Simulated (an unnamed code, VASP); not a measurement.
P in VASP and in the unnamed code

```
P
1.0
     1.65523   -5.08445    0.00000
     1.65523    5.08445    0.00000
     0.00000    0.00000    4.12716
P
4
Direct
  0.89358 0.10642 0.07105
  0.60642 0.39358 0.57105
  0.10642 0.89358 0.92895
  0.39358 0.60642 0.42895
```

Alike in both runs: functional LDA; k mesh 12 × 12 × 10; occupations gaussian, width 0.05 eV; no spin polarisation.

The unnamed code relaxed the structure, and its values are those at the end. VASP's run is a single point on that final structure, the one shown.

```csv
,VASP,unnamed code
version,VASP 6.6.1,unnamed code
potentials or method,"VASP PAW LDA potentials, release 64 (P)","scalar-relativistic, plane waves, PAW"
plane-wave cutoff (eV),520,520
valence electrons in the cell,20,20
```

|  | VASP | unnamed code | unnamed code less VASP |
| --- | --- | --- | --- |
| gap on the k mesh at the Fermi level (eV) | none | none | - |
| pressure (GPa) | -0.3 | 0.0 | +0.28 |
| rms of the force components (eV/Å) | 0.029 | 0.000 | -0.0285 |

LDA's correlation is that of Perdew and Zunger in VASP and of Perdew and Wang (1992) in the unnamed code. A gap of «none» marks a metal or a gap that the smearing closes.

Run times:

|  | VASP | unnamed code |
| --- | --- | --- |
| wall time | not given | 37 s |
| run on | 1 core | 4 threads |
| processor | virtual AMD Turin | Intel Xeon Platinum 8488C (Sapphire Rapids) |
| launch command | `mpirun -np 1 vasp_std > vasp.out` | `dft run input.yaml --threads 4 --pin off --max-ram 9216MiB --backend cpu --events-out ev --progress --plain --runs-dir out` |

Each run was timed once on a shared host, so it is rough. The unnamed code's time covers its whole relaxation, of 8 steps. The unnamed code was a development build. These times show the scale of the cost.
